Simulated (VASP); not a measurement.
Write the native input for VASP 6.6.1 that does the following.

```yaml
Task: relaxation of cell and atoms
Functional: PBE
Potentials_or_basis: VASP PAW PBE potentials, release 64 (Mn_pv)
Cutoff: 540 eV
k_mesh: 6 × 6 × 4
Occupations: gaussian, width 0.1 eV
Spin: no spin polarisation
Dipole_correction: no
Second_try: timeout
Further_INCAR_settings: ALGO = Normal; EDIFF = 1e-07; IBRION = 2; EDIFFG = -0.04; NSW = 90; ISIF = 3
```

The structure of Mn lies in POSCAR:

```
Mn
1.0
    2.6961614348     -1.6078926375      0.0000000000
    2.6961614348      1.6078926375      0.0000000000
   -1.5059385183      0.0000000000      6.9806266687
Mn
4
Direct
    0.0504000000      0.0504000000      0.0996000000
    0.9496000000      0.9496000000      0.9004000000
    0.5050000000      0.5050000000      0.6000000000
    0.4950000000      0.4950000000      0.4000000000
```

These files were run (other wordings do the same):

INCAR

```
SYSTEM = Mn
PREC = Accurate
ENCUT = 540
EDIFF = 1E-7
ISMEAR = 0
SIGMA = 0.1
LREAL = .False.
LASPH = .True.
NELM = 120
ALGO = Normal
ISIF = 3
LWAVE = .False.
LCHARG = .False.
GGA = PE
IBRION = 2
NSW = 90
EDIFFG = -0.04
GGA_COMPAT = .False.
NELMIN = 4
KPAR = 8
```

KPOINTS

```
Automatic mesh
0
Gamma
  6 6 4
  0 0 0
```

Potentials or basis: VASP PAW PBE potentials, release 64 (Mn_pv).

Command:

```sh
$ cat potpaw_PBE.64/Mn_pv/POTCAR > POTCAR
$ mpirun -np 8 vasp_std > vasp.out
```

It gave:

* Relaxed volume: 10.71 Å³/atom
* Relaxed cell: a = 2.483 Å, b = 2.483 Å, c = 9.053 Å, α = 113.92°, β = 113.92°, γ = 60.40°
* Space group after relaxing (to 0.1 Å): P6_3/mmc (No. 194)
* Energy gained by relaxing: 4053.4 meV/atom
* Ionic steps: 62
* Pressure after relaxing: -0.1 GPa
* Largest force after relaxing: 0.039 eV/Å
* Band gap on the k mesh: zero (bands 26 and 27 overlap by 1.69 eV)

Caveat: the k points lie up to 0.49 Å⁻¹ apart in the final cell, too coarse for converged energies and pressures of a metal; the volume moved by over 15 % at a fixed basis, so the end points are rough; the run has no spin polarisation.

Wall time 9.3 min on 8 MPI ranks on AMD EPYC 7R13 Processor (Zen 3), on a shared host, peak memory 0.24 GiB a rank.
